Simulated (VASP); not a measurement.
# Zn8SO7 (Cm) in VASP: single point with PBEsol

Aim: the single point of Zn8SO7 with PBEsol.

All numbers are computed with VASP 6.6.1; they aren't measurements. Logs are shortened: lines on timing, memory, paths and dates and some standing lists are left out, and cuts for length are marked.

## (1) The cell of the first run

The structure is monoclinic, space group Cm (No. 8). The conventional cell has a = 10.688 Å, b = 6.567 Å, c = 7.813 Å, α = 90.00°, β = 132.83°, γ = 90.00°. Zn (site symmetry m) has 3 O at 1.98 Å and 1 S at 2.24 Å within 2.6 Å. Zn (site symmetry 1) has 4 O at 1.99 to 2.01 Å within 2.6 Å. Zn (site symmetry m) has 4 O at 2.01 to 2.02 Å within 2.7 Å. Within 2.6 Å of Zn (site symmetry 1) lie 3 O at 1.95 to 1.98 Å and 1 S at 2.21 Å. Within 2.6 Å of Zn (site symmetry m) lie 4 O at 1.99 to 2.01 Å. Zn (site symmetry m) has 3 O at 1.97 Å and 1 S at 2.22 Å within 2.6 Å. S (site symmetry m) has 4 Zn at 2.21 to 2.24 Å within 2.9 Å. Within 2.6 Å of O (site symmetry m) lie 4 Zn at 1.98 to 2.02 Å.

## (2) Single point, PBEsol

INCAR

```
ALGO = Normal
EDIFF = 1E-6
ENCUT = 600
GGA = PS
GGA_COMPAT = False
ISIF = 2
ISMEAR = 0
LASPH = True
LCHARG = False
LREAL = False
LWAVE = False
NBANDS = 86
NELM = 120
PREC = Accurate
SIGMA = 0.1
```

KPOINTS

```
k-points
0
Gamma
  4 4 4
```

POSCAR

```
Zn8SO7
1.0
    3.2834316277      0.0148208486      5.3438540643
    3.2834316277     -0.0148208486     -5.3438540643
   -3.2834316277      5.7296766413      0.0159767006
Zn S O
8 1 7
Direct
    0.1441870912      0.1933109997      0.3374980909
    0.1782651302      0.1682035435      0.8310694051
    0.6650964380      0.6636924790      0.3287889170
    0.6628658617      0.6528042749      0.8310694051
    0.0638754520      0.5535941876      0.1504136565
    0.5968194689      0.0865382045      0.1504136565
    0.0774907147      0.5907408108      0.6682315255
    0.6188413931      0.0802405851      0.6990819782
    0.3580619697      0.9881748398      0.3462368095
    0.8558274016      0.4761695574      0.3319969590
    0.3608600648      0.9789842126      0.8325778066
    0.8535935940      0.4717177418      0.8325778066
    0.2702648178      0.3912281110      0.1581228163
    0.2665340818      0.4068414895      0.6733755714
    0.7668947054      0.8878579985      0.1581228163
    0.7885218150      0.8819009645      0.6704227795
```

Potentials or basis: VASP PAW PBE potentials, release 64 (Zn, S, O).

On the command line:

```console
cat potpaw_PBE.64/Zn/POTCAR potpaw_PBE.64/S/POTCAR potpaw_PBE.64/O/POTCAR > POTCAR
mpirun -np 1 vasp_std > vasp.out
```

OUTCAR:

```text
EDIFF = 1E-6
   ENCUT = 600
   GGA = PS
   ISIF = 2
   ISMEAR = 0
   LASPH = True
   LREAL = False
   NELM = 120
   PREC = Accurate

 ion  position               nearest neighbor table
   1  0.144  0.193  0.337-  14 1.98  15 1.98  13 1.98   9 2.24   5 3.01   6 3.01
   2  0.178  0.168  0.831-  11 1.99  13 2.00  14 2.00  16 2.01
   3  0.665  0.664  0.329-  13 2.01  15 2.01  16 2.02  10 2.02
   4  0.663  0.653  0.831-  12 1.99  15 2.00  14 2.00  16 2.01
   5  0.064  0.554  0.150-  12 1.95  13 1.97  10 1.98   9 2.21   8 3.01   1 3.01
   6  0.597  0.087  0.150-  11 1.95  15 1.97  10 1.98   9 2.21   8 3.01   1 3.01
   7  0.077  0.591  0.668-  11 1.99  12 1.99  14 1.99  10 2.01
   8  0.619  0.080  0.699-  16 1.97  12 1.97  11 1.97   9 2.22   5 3.01   6 3.01
   9  0.358  0.988  0.346-   6 2.21   5 2.21   8 2.22   1 2.24
  10  0.856  0.476  0.332-   5 1.98   6 1.98   7 2.01   3 2.02
  11  0.361  0.979  0.833-   6 1.95   8 1.97   2 1.99   7 1.99
  12  0.854  0.472  0.833-   5 1.95   8 1.97   4 1.99   7 1.99
  13  0.270  0.391  0.158-   5 1.97   1 1.98   2 2.00   3 2.01
  14  0.267  0.407  0.673-   1 1.98   7 1.99   2 2.00   4 2.00
  15  0.767  0.888  0.158-   6 1.97   1 1.98   4 2.00   3 2.01
  16  0.789  0.882  0.670-   8 1.97   4 2.01   2 2.01   3 2.02

  LATTYP: Found a base centered monoclinic cell.
 ALAT       =    10.6877492332
 B/A-ratio  =     0.6144290170
 C/A-ratio  =     0.7310411623
 COS(beta)  =    -0.6798773345

  Lattice vectors:

 A1 = (  -3.2834316277,   0.0148208486,   5.3438540643)
 A2 = (   3.2834316277,   0.0148208486,   5.3438540643)
 A3 = (   0.0000000000,   5.7148557927,  -5.3278773637)

Analysis of symmetry for initial positions (statically):
=====================================================================
 Subroutine PRICEL returns:
 Original cell was already a primitive cell.

 Routine SETGRP: Setting up the symmetry group for a
 base centered monoclinic supercell.

 Subroutine GETGRP returns: Found  2 space group operations
 (whereof  2 operations were pure point group operations)
 out of a pool of  4 trial point group operations.

The static configuration has the point symmetry C_1h.

Analysis of symmetry for dynamics (positions and initial velocities):
=====================================================================
 Subroutine PRICEL returns:
 Original cell was already a primitive cell.

 Routine SETGRP: Setting up the symmetry group for a
 base centered monoclinic supercell.

 Subroutine GETGRP returns: Found  2 space group operations
 (whereof  2 operations were pure point group operations)
 out of a pool of  4 trial point group operations.

The dynamic configuration has the point symmetry C_1h.

 Subroutine INISYM returns: Found  2 space group operations
 (whereof  2 operations are pure point group operations),
 and found     1 'primitive' translations

----------------------------------------------------------------------------------------

                                     Primitive cell

  volume of cell :     201.0663

  direct lattice vectors                    reciprocal lattice vectors
     3.283431628  0.014820849  5.343854064     0.152279705  0.087004733  0.093324127
     3.283431628 -0.014820849 -5.343854064     0.152279705  0.087526535 -0.093808179
    -3.283431628  5.729676641  0.015976701     0.000000000  0.174531269 -0.000484052

  length of vectors
     6.271994832  6.271994832  6.603815028     0.198666366  0.199123021  0.174531940

  position of ions in fractional coordinates (direct lattice)
     0.144187091  0.193311000  0.337498091
     0.178265130  0.168203543  0.831069405
     0.665096438  0.663692479  0.328788917
     0.662865862  0.652804275  0.831069405
     0.063875452  0.553594188  0.150413656
     0.596819469  0.086538205  0.150413656
[... 8 lines left out ...]
     0.766894705  0.887857999  0.158122816
     0.788521815  0.881900964  0.670422780

  ion indices of the primitive-cell ions
   primitive index   ion index
                 1           1
                 2           2
                 3           3
                 4           4
                 5           5
                 6           6
[... 8 lines left out ...]
                15          15
                16          16

----------------------------------------------------------------------------------------

 KPOINTS: k-points

Automatic generation of k-mesh.
 Grid dimensions read from file:
 generate k-points for:    4    4    4

 Generating k-lattice:

  Cartesian coordinates                     Fractional coordinates (reciprocal lattice)
     0.038069926  0.021751183  0.023331032     0.250000000  0.000000000 -0.000000000
     0.038069926  0.021881634 -0.023452045    -0.000000000  0.250000000  0.000000000
     0.000000000  0.043632817 -0.000121013     0.000000000  0.000000000  0.250000000

  Length of vectors
     0.049666591  0.049780755  0.043632985

  Shift w.r.t. Gamma in fractional coordinates (k-lattice)
     0.000000000  0.000000000  0.000000000

 Subroutine IBZKPT returns following result:
 ===========================================

 Found     24 irreducible k-points:

 Following reciprocal coordinates:
            Coordinates               Weight
  0.000000  0.000000  0.000000      1.000000
  0.250000  0.000000  0.000000      4.000000
  0.500000  0.000000  0.000000      2.000000
  0.000000  0.250000 -0.000000      4.000000
  0.250000  0.250000  0.000000      4.000000
  0.500000  0.250000  0.000000      4.000000
[... 16 lines left out ...]
 -0.250000  0.250000  0.500000      2.000000
  0.500000  0.500000  0.500000      1.000000
   k-points           NKPTS =     24   k-points in BZ     NKDIM =     24   number of bands    NBANDS=     86
   number of dos      NEDOS =    301   number of ions     NIONS =     16
   total plane-waves  NPLWV = 135000
   dimension x,y,z NGX =    50 NGY =   50 NGZ =   54
   dimension x,y,z NGXF=   100 NGYF=  100 NGZF=  108
   ions per type =               8   1   7
   NGX,Y,Z   is equivalent  to a cutoff of  13.25, 13.25, 13.59 a.u.
   NGXF,Y,Z  is equivalent  to a cutoff of  26.51, 26.51, 27.19 a.u.
 SYSTEM =  unknown system
   PREC   = accura    normal or accurate (medium, high low for compatibility)
   ISTART =      0    job   : 0-new  1-cont  2-samecut
   ICHARG =      2    charge: 1-file 2-atom 10-const
   ISPIN  =      1    spin polarized calculation?
   LNONCOLLINEAR =      F non collinear calculations
   LSORBIT =      F    spin-orbit coupling
   LASPH  =      T    aspherical Exc in radial PAW
   ENCUT  =  600.0 eV  44.10 Ry    6.64 a.u.  12.53 12.53 13.19*2*pi/ulx,y,z
   NELM   =    120;   NELMIN=  2; NELMDL= -5     # of ELM steps
   EDIFF  = 0.1E-05   stopping-criterion for ELM
   LREAL  =      F    real-space projection
   EDIFFG = 0.1E-04   stopping-criterion for IOM
   NSW    =      0    number of steps for IOM
   IBRION =     -1    ionic relax: 0-MD 1-quasi-New 2-CG
   NFREE  =      0    steps in history (QN), initial steepest desc. (CG)
   ISIF   =      2    stress and relaxation
   ISYM   =      2    0-nonsym 1-usesym 2-fastsym
   POTIM  = 0.5000    time-step for ionic-motion
   TEBEG  =    0.0;   TEEND  =   0.0 temperature during run
   PSTRESS=    0.0 pullay stress
   NELECT =     144.0000    total number of electrons
   NUPDOWN=      -1.0000    fix difference up-down
   EMIN   =  10.00;   EMAX   =-10.00  energy-range for DOS
   EFERMI =   0.00;   METHOD = LEGACY
   ISMEAR =     0;   SIGMA  =   0.10  broadening in eV -4-tet -1-fermi 0-gaus
   EFERMI_NEDOS =   21; number of points for ismear=-14 and -15
   IALGO  =     38    algorithm
   IMIX   =      4    mixing-type and parameters
     AMIX     =   0.40;   BMIX     =  1.00
     AMIX_MAG =   1.60;   BMIX_MAG =  1.00
  volume/ion in A,a.u.               =      12.57        84.80
  Fermi-wavevector in a.u.,A,eV,Ry     =   1.464702  2.767885 29.189278  2.145351
  Thomas-Fermi vector in A             =   2.580646
   LORBIT       =      0    0 simple, 1 ext, 2 COOP (PROOUT), +10 PAW based schemes
   GGA     = PS    functional components
   LHFCALC =     F    Hartree Fock is set to
   AEXX    =    0.0000 exact exchange contribution
   IVDW    =     0    specifies the selected vdW correction
   LEPSILON=     F    determine dielectric tensor
   LRPA    =     F    only Hartree local field effects (RPA)
 non-spin polarized calculation
 Gauss-broadening in eV      SIGMA  =   0.10
  energy-cutoff  :      600.00
  volume of cell :      201.07
 maximum number of plane-waves:      6738
   NGX = 25   NGY = 25   NGZ = 27

 number of electron     143.9999986 magnetization

 Free energy of the ion-electron system (eV)
  ---------------------------------------------------
  ext. energy  EPLUGINS =         0.00000000
  ---------------------------------------------------
  free energy    TOTEN  =       -74.77654310 eV

  energy without entropy =      -74.77654028  energy(sigma->0) =      -74.77654169

 E-fermi :   1.8427     XC(G=0): -11.0821

 val. band max:        1.5886630635   @ k =   0.0000   0.0000   0.0000
 cond. band min:       2.0965041030   @ k =   0.0000   0.0000   0.0000
 fundamental gap:      0.5078410395
 Fermi energy:         1.8427228270

 k-point     1 :       0.0000    0.0000    0.0000
  band No.  band energies     occupation
      1     -16.5598      2.00000
      2     -15.9783      2.00000
      3     -15.9303      2.00000
      4     -15.8928      2.00000
      5     -15.8438      2.00000
      6     -15.8290      2.00000
[... 76 lines left out ...]
     83       9.1466      0.00000
     84       9.1930      0.00000

 k-point     2 :       0.2500    0.0000    0.0000
  band No.  band energies     occupation
      1     -16.4665      2.00000
      2     -16.0024      2.00000
      3     -15.9704      2.00000
      4     -15.9068      2.00000
      5     -15.8740      2.00000
      6     -15.8286      2.00000
[... 1903 lines left out ...]
     83       9.1330      0.00000
     84       9.3123      0.00000

 k-point    24 :       0.5000    0.5000    0.5000
  band No.  band energies     occupation
      1     -16.1611      2.00000
      2     -16.0852      2.00000
      3     -16.0412      2.00000
      4     -16.0138      2.00000
      5     -15.9771      2.00000
      6     -15.7981      2.00000
[... 76 lines left out ...]
     83       9.5339      0.00000
     84       9.6228      0.00000
 [bands above 84 left out]

------------------------ aborting loop because EDIFF is reached ----------------------------------------

  FORCE on cell =-STRESS in cart. coord.  units (eV):
  Direction    XX          YY          ZZ          XY          YZ          ZX
  --------------------------------------------------------------------------------------
  -------------------------------------------------------------------------------------
  Total        0.6253104      0.5640906      0.5516685      0.0000000     -0.0131316      0.0000000
  in kB        4.9827248      4.4949009      4.3959167      0.0000000     -0.1046381      0.0000000
  external PRESSURE =       4.6245141 kB  Pullay stress =       0.0000000 kB

 VOLUME and BASIS-vectors are now :
 -----------------------------------------------------------------------------
  energy-cutoff  :      600.00
  volume of cell :      201.07
      direct lattice vectors                 reciprocal lattice vectors
     3.283431628  0.014820849  5.343854064     0.152279705  0.087004733  0.093324127
     3.283431628 -0.014820849 -5.343854064     0.152279705  0.087526535 -0.093808179
    -3.283431628  5.729676641  0.015976701     0.000000000  0.174531269 -0.000484052

 POSITION                                       TOTAL-FORCE (eV/Angst)
 -----------------------------------------------------------------------------------
      0.00000      1.93303     -0.25712         0.000000     -0.004632      0.059348
     -1.59115      4.76191      0.06705        -0.010678      0.005790      0.006662
      3.28343      1.88387      0.01276         0.000000      0.006702     -0.013389
      1.59115      4.76191      0.06705         0.010678      0.005790      0.006662
      1.53355      0.85456     -2.61458         0.027204      0.025772     -0.000950
      1.74989      0.86938      2.72927        -0.027204      0.025772     -0.000950
[... 8 lines left out ...]
      4.91408      0.90420     -0.64388        -0.017466      0.001119      0.007399
      3.28343      3.83992     -0.48829         0.000000     -0.019498      0.004129
 -----------------------------------------------------------------------------------
    total drift:                                0.000046      0.000894     -0.000849

  FREE ENERGIE OF THE ION-ELECTRON SYSTEM (eV)
  ---------------------------------------------------
  free  energy   TOTEN  =       -74.7765431042 eV

  energy  without entropy=      -74.7765402830  energy(sigma->0) =      -74.77654169
```

Wall time 26 min (1 thread of Intel Xeon 8259CL, shared host); peak memory 0.59 GiB.

Results:

```yaml
Free_energy: -74.7765 eV
Pressure: 0.5 GPa
Largest_force: 0.060 eV/Å
Band_gap_on_the_k_mesh: 0.51 eV
```

Forces in eV/Å, atoms in the order of the input:
```
Zn   0.000 -0.005  0.059
Zn  -0.011  0.006  0.007
Zn   0.000  0.007 -0.013
Zn   0.011  0.006  0.007
Zn   0.027  0.026 -0.001
Zn  -0.027  0.026 -0.001
Zn   0.000 -0.020 -0.031
Zn   0.000 -0.045  0.013
S    0.000 -0.008 -0.011
O    0.000  0.037 -0.023
O   -0.014 -0.008 -0.023
O    0.014 -0.008 -0.023
O    0.017  0.001  0.007
O    0.000  0.004  0.022
O   -0.017  0.001  0.007
O    0.000 -0.019  0.004
```

Caveat: semilocal functionals underestimate gaps, and a narrow one can read as zero; the PAW data sets were made with another functional, which shifts forces and pressure a little.
